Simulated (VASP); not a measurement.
# MgO2 (R-3m) in VASP: further runs

The runs below take MgO2 through single point, with r2SCAN.

Everything below comes from runs of VASP 6.6.1. Logs are shortened: lines on timing, memory, paths and dates and some standing lists are left out, and cuts for length are marked.

## Step 1: The cell of the first run

It takes space group R-3m (No. 166, trigonal). The conventional cell has a = 3.113 Å, b = 3.113 Å, c = 10.796 Å, α = 90.00°, β = 90.00°, γ = 120.00°. Mg (site symmetry -3m) has 6 O at 2.07 Å within 2.7 Å. Within 2.1 Å of O (site symmetry 3m) lie 1 O at 1.54 Å and 3 Mg at 2.07 Å.

## Step 2: Single point, r2SCAN (strain -0.030 along x and y, +0.030 along z)

Input file POSCAR:

```
MgO2
1.0
    1.5566181855      0.8987139284      3.5987982411
   -1.5566181855      0.8987139284      3.5987982411
    0.0000000000     -1.7974278569      3.5987982411
Mg O
1 2
Direct
    0.0000000000      0.0000000000      0.0000000000
    0.4287860000      0.4287860000      0.4287860000
    0.5712140000      0.5712140000      0.5712140000
```

Input file INCAR.step1:

```
PREC = Accurate
ENCUT = 920
ISMEAR = 0
SIGMA = 0.05
LREAL = F
LASPH = T
NELM = 120
NBANDS = 18
GGA = PE
ALGO = Normal
EDIFF = 1E-5
LWAVE = T
LCHARG = F
GGA_COMPAT = F
```

Input file INCAR.step2:

```
PREC = Accurate
ENCUT = 920
EDIFF = 1E-6
ISMEAR = 0
SIGMA = 0.05
LREAL = F
LASPH = T
NELM = 120
ALGO = Normal
ISIF = 2
LWAVE = F
LCHARG = F
METAGGA = R2SCAN
LMIXTAU = T
NBANDS = 18
ISTART = 1
GGA_COMPAT = F
```

Input file KPOINTS:

```
regular mesh
0
Gamma
  12 12 12
```

Potentials or basis: VASP PAW PBE potentials, release 64 (Mg_sv, O).

Started as:

```
$ cat potpaw_PBE.64/Mg_sv/POTCAR potpaw_PBE.64/O/POTCAR > POTCAR
$ cp INCAR.step1 INCAR
$ mpirun -np 1 vasp_std > vasp.out
$ cp INCAR.step2 INCAR
$ mpirun -np 1 vasp_std > vasp.out
```

OUTCAR:

```text
PREC = Accurate
   ENCUT = 920
   EDIFF = 1E-6
   ISMEAR = 0
   LREAL = F
   LASPH = T
   NELM = 120
   ISIF = 2
   METAGGA = R2SCAN
   ISTART = 1

 ion  position               nearest neighbor table
   1  0.000  0.000  0.000-   3 2.07   2 2.07   3 2.07   3 2.07   2 2.07   2 2.07
   2  0.429  0.429  0.429-   3 1.54   1 2.07   1 2.07   1 2.07
   3  0.571  0.571  0.571-   2 1.54   1 2.07   1 2.07   1 2.07

  LATTYP: Found a trigonal (rhomboedric) cell.
 ALAT       =     4.0226975627
 COS(alpha) =     0.7005257881

  Lattice vectors:

 A1 = (   1.5566181855,   0.8987139284,   3.5987982411)
 A2 = (  -1.5566181855,   0.8987139284,   3.5987982411)
 A3 = (   0.0000000000,  -1.7974278569,   3.5987982411)

Analysis of symmetry for initial positions (statically):
=====================================================================
 Subroutine PRICEL returns:
 Original cell was already a primitive cell.

 Routine SETGRP: Setting up the symmetry group for a
 trigonal (rhombohedral) supercell.

 Subroutine GETGRP returns: Found 12 space group operations
 (whereof 12 operations were pure point group operations)
 out of a pool of 12 trial point group operations.

The static configuration has the point symmetry D_3d.

Analysis of symmetry for dynamics (positions and initial velocities):
=====================================================================
 Subroutine PRICEL returns:
 Original cell was already a primitive cell.

 Routine SETGRP: Setting up the symmetry group for a
 trigonal (rhombohedral) supercell.

 Subroutine GETGRP returns: Found 12 space group operations
 (whereof 12 operations were pure point group operations)
 out of a pool of 12 trial point group operations.

The dynamic configuration has the point symmetry D_3d.

 Subroutine INISYM returns: Found 12 space group operations
 (whereof 12 operations are pure point group operations),
 and found     1 'primitive' translations

----------------------------------------------------------------------------------------

                                     Primitive cell

  volume of cell :      30.2073

  direct lattice vectors                    reciprocal lattice vectors
     1.556618186  0.898713928  3.598798241     0.321209147  0.185450188  0.092623512
    -1.556618186  0.898713928  3.598798241    -0.321209147  0.185450188  0.092623512
     0.000000000 -1.797427857  3.598798241     0.000000000 -0.370900375  0.092623512

  length of vectors
     4.022697563  4.022697563  4.022697563     0.382290732  0.382290732  0.382290732

  position of ions in fractional coordinates (direct lattice)
     0.000000000  0.000000000  0.000000000
     0.428786000  0.428786000  0.428786000
     0.571214000  0.571214000  0.571214000

  ion indices of the primitive-cell ions
   primitive index   ion index
                 1           1
                 2           2
                 3           3

----------------------------------------------------------------------------------------

 KPOINTS: regular mesh

Automatic generation of k-mesh.
 Grid dimensions read from file:
 generate k-points for:   12   12   12

 Generating k-lattice:

  Cartesian coordinates                     Fractional coordinates (reciprocal lattice)
     0.026767429  0.015454182  0.007718626     0.083333333  0.000000000 -0.000000000
    -0.026767429  0.015454182  0.007718626     0.000000000  0.083333333 -0.000000000
     0.000000000 -0.030908365  0.007718626     0.000000000  0.000000000  0.083333333

  Length of vectors
     0.031857561  0.031857561  0.031857561

  Shift w.r.t. Gamma in fractional coordinates (k-lattice)
     0.000000000  0.000000000  0.000000000

 Subroutine IBZKPT returns following result:
 ===========================================

 Found    189 irreducible k-points:

 Following reciprocal coordinates:
            Coordinates               Weight
  0.000000  0.000000  0.000000      1.000000
  0.083333  0.000000 -0.000000      6.000000
  0.166667  0.000000  0.000000      6.000000
  0.250000  0.000000 -0.000000      6.000000
  0.333333  0.000000  0.000000      6.000000
  0.416667  0.000000 -0.000000      6.000000
[... 16 lines left out ...]
  0.500000  0.166667 -0.000000     12.000000
 -0.416667  0.166667  0.000000     12.000000
 [... further k-points ...]
   k-points           NKPTS =    189   k-points in BZ     NKDIM =    189   number of bands    NBANDS=     18
   number of dos      NEDOS =    301   number of ions     NIONS =      3
   total plane-waves  NPLWV =  64000
   dimension x,y,z NGX =    40 NGY =   40 NGZ =   40
   dimension x,y,z NGXF=    80 NGYF=   80 NGZF=   80
   ions per type =               1   2
   NGX,Y,Z   is equivalent  to a cutoff of  16.53, 16.53, 16.53 a.u.
   NGXF,Y,Z  is equivalent  to a cutoff of  33.06, 33.06, 33.06 a.u.
 SYSTEM =  unknown system
   PREC   = accura    normal or accurate (medium, high low for compatibility)
   ISTART =      1    job   : 0-new  1-cont  2-samecut
   ICHARG =      0    charge: 1-file 2-atom 10-const
   ISPIN  =      1    spin polarized calculation?
   LNONCOLLINEAR =      F non collinear calculations
   LSORBIT =      F    spin-orbit coupling
   LASPH  =      T    aspherical Exc in radial PAW
   ENCUT  =  920.0 eV  67.62 Ry    8.22 a.u.   9.95  9.95  9.95*2*pi/ulx,y,z
   NELM   =    120;   NELMIN=  2; NELMDL=  0     # of ELM steps
   EDIFF  = 0.1E-05   stopping-criterion for ELM
   LREAL  =      F    real-space projection
   EDIFFG = 0.1E-04   stopping-criterion for IOM
   NSW    =      0    number of steps for IOM
   IBRION =     -1    ionic relax: 0-MD 1-quasi-New 2-CG
   NFREE  =      0    steps in history (QN), initial steepest desc. (CG)
   ISIF   =      2    stress and relaxation
   ISYM   =      2    0-nonsym 1-usesym 2-fastsym
   POTIM  = 0.5000    time-step for ionic-motion
   TEBEG  =    0.0;   TEEND  =   0.0 temperature during run
   PSTRESS=    0.0 pullay stress
   NELECT =      22.0000    total number of electrons
   NUPDOWN=      -1.0000    fix difference up-down
   EMIN   =  10.00;   EMAX   =-10.00  energy-range for DOS
   EFERMI =   0.00;   METHOD = LEGACY
   ISMEAR =     0;   SIGMA  =   0.05  broadening in eV -4-tet -1-fermi 0-gaus
   EFERMI_NEDOS =   21; number of points for ismear=-14 and -15
   IALGO  =     38    algorithm
   IMIX   =      4    mixing-type and parameters
     AMIX     =   0.40;   BMIX     =  1.00
     AMIX_MAG =   1.60;   BMIX_MAG =  1.00
  volume/ion in A,a.u.               =      10.07        67.95
  Fermi-wavevector in a.u.,A,eV,Ry     =   1.472917  2.783410 29.517630  2.169485
  Thomas-Fermi vector in A             =   2.587873
   LORBIT       =      0    0 simple, 1 ext, 2 COOP (PROOUT), +10 PAW based schemes
   METAGGA = R2SCAN    functional components
   LHFCALC =     F    Hartree Fock is set to
   AEXX    =    0.0000 exact exchange contribution
   IVDW    =     0    specifies the selected vdW correction
   LEPSILON=     F    determine dielectric tensor
   LRPA    =     F    only Hartree local field effects (RPA)
 non-spin polarized calculation
 Gauss-broadening in eV      SIGMA  =   0.05
  energy-cutoff  :      920.00
  volume of cell :       30.21
 maximum number of plane-waves:      1931
   NGX = 19   NGY = 19   NGZ = 19

 number of electron      22.0000005 magnetization

 Free energy of the ion-electron system (eV)
  ---------------------------------------------------
  ext. energy  EPLUGINS =         0.00000000
  ---------------------------------------------------
  free energy    TOTEN  =       -21.49753799 eV

  energy without entropy =      -21.49753799  energy(sigma->0) =      -21.49753799

 E-fermi :   2.3351     XC(G=0): -11.2168

 val. band max:        2.0333298586   @ k =   0.5000   0.5000   0.5000
 cond. band min:       4.2425129907   @ k =   0.5000   0.5000   0.5000
 fundamental gap:      2.2091831320
 Fermi energy:         2.3351381854

 k-point     1 :       0.0000    0.0000    0.0000
  band No.  band energies     occupation
      1     -73.8206      2.00000
      2     -38.9324      2.00000
      3     -38.9324      2.00000
      4     -38.9319      2.00000
      5     -19.7850      2.00000
      6     -13.6683      2.00000
[... 10 lines left out ...]
     17      18.8053      0.00000
     18      20.8883      0.00000

 k-point     2 :       0.0833    0.0000   -0.0000
  band No.  band energies     occupation
      1     -73.8204      2.00000
      2     -38.9355      2.00000
      3     -38.9330      2.00000
      4     -38.9314      2.00000
      5     -19.7463      2.00000
      6     -13.6821      2.00000
[... 10 lines left out ...]
     17      19.0221      0.00000
     18      20.4892      0.00000

 k-point     3 :       0.1667    0.0000    0.0000
  band No.  band energies     occupation
      1     -73.8198      2.00000
      2     -38.9440      2.00000
      3     -38.9348      2.00000
      4     -38.9299      2.00000
      5     -19.6389      2.00000
      6     -13.7202      2.00000
[... 10 lines left out ...]
     17      19.6213      0.00000
     18      19.6451      0.00000

 k-point     4 :       0.2500    0.0000   -0.0000
  band No.  band energies     occupation
      1     -73.8190      2.00000
      2     -38.9556      2.00000
      3     -38.9372      2.00000
      4     -38.9280      2.00000
      5     -19.4871      2.00000
      6     -13.7736      2.00000
[... 375 lines left out ...]
      4     -38.9256      2.00000
      5     -19.2280      2.00000
      6     -13.9919      2.00000
[... 10 lines left out ...]
     17      18.7793      0.00000
     18      21.2127      0.00000

 k-point    23 :       0.5000    0.1667   -0.0000
  band No.  band energies     occupation
      1     -73.8174      2.00000
      2     -38.9723      2.00000
      3     -38.9481      2.00000
      4     -38.9243      2.00000
      5     -19.1410      2.00000
      6     -13.9746      2.00000
[... 10 lines left out ...]
     17      18.1798      0.00000
     18      21.5205      0.00000

 k-point    24 :      -0.4167    0.1667    0.0000
  band No.  band energies     occupation
      1     -73.8172      2.00000
      2     -38.9743      2.00000
      3     -38.9492      2.00000
      4     -38.9238      2.00000
      5     -19.1246      2.00000
      6     -13.9211      2.00000
[... 10 lines left out ...]
     17      17.8902      0.00000
     18      21.4274      0.00000

 [... further k-points ...]

------------------------ aborting loop because EDIFF is reached ----------------------------------------

  FORCE on cell =-STRESS in cart. coord.  units (eV):
  Direction    XX          YY          ZZ          XY          YZ          ZX
  --------------------------------------------------------------------------------------
  -------------------------------------------------------------------------------------
  Total        0.7651320      0.7651320     -3.5699286      0.0000000      0.0000000      0.0000000
  in kB       40.5821118     40.5821118   -189.3467236      0.0000000      0.0000000      0.0000000
  external PRESSURE =     -36.0608333 kB  Pullay stress =       0.0000000 kB

 VOLUME and BASIS-vectors are now :
 -----------------------------------------------------------------------------
  energy-cutoff  :      920.00
  volume of cell :       30.21
      direct lattice vectors                 reciprocal lattice vectors
     1.556618186  0.898713928  3.598798241     0.321209147  0.185450188  0.092623512
    -1.556618186  0.898713928  3.598798241    -0.321209147  0.185450188  0.092623512
     0.000000000 -1.797427857  3.598798241     0.000000000 -0.370900375  0.092623512

 POSITION                                       TOTAL-FORCE (eV/Angst)
 -----------------------------------------------------------------------------------
      0.00000      0.00000      0.00000         0.000000     -0.000000     -0.000000
      0.00000     -0.00000      4.62934         0.000000     -0.000000      1.099837
      0.00000     -0.00000      6.16705         0.000000      0.000000     -1.099837
 -----------------------------------------------------------------------------------
    total drift:                                0.000000     -0.000000      0.000000

  FREE ENERGIE OF THE ION-ELECTRON SYSTEM (eV)
  ---------------------------------------------------
  free  energy   TOTEN  =       -21.4975379950 eV

  energy  without entropy=      -21.4975379950  energy(sigma->0) =      -21.49753799
```

Run time: 13 min. Hardware: 1 thread of AMD EPYC 9R45 (Zen 5), shared host; peak memory 0.36 GiB.

What came out:

```
Free energy            : -21.4975 eV
Pressure               : -3.6 GPa
Largest force          : 1.100 eV/Å
Band gap on the k mesh : 2.21 eV
```

Forces in eV/Å, atoms in the order of the input:
```
Mg   0.000  0.000  0.000
O    0.000  0.000  1.100
O    0.000  0.000 -1.100
```

Levels at points of the mesh, in eV from the valence-band top:
```
           k point  band 8  band 9  band 10  band 11  band 12  band 13  band 14  band 15
(0.00, 0.00, 0.00)   -2.97   -2.97    -0.77    -0.77     5.04     6.09    13.12    15.01
(0.50, 0.00, 0.00)   -5.91   -3.39    -1.37    -1.21     4.25    10.13    12.32    14.12
(0.50, 0.50, 0.00)   -5.28   -4.00    -2.28    -0.24     3.52     9.50    12.89    13.86
(0.50, 0.50, 0.50)   -3.49   -3.49     0.00     0.00     2.21     6.55    10.71    16.46
```

Caveat: the cell differs from its parent crystal (strain -0.030 along x and y, +0.030 along z); the stress differs along the axes, from -19 to 4 GPa; the PAW data sets were made with another functional, which shifts forces and pressure a little.

(Part 1 of 2 ends here.)
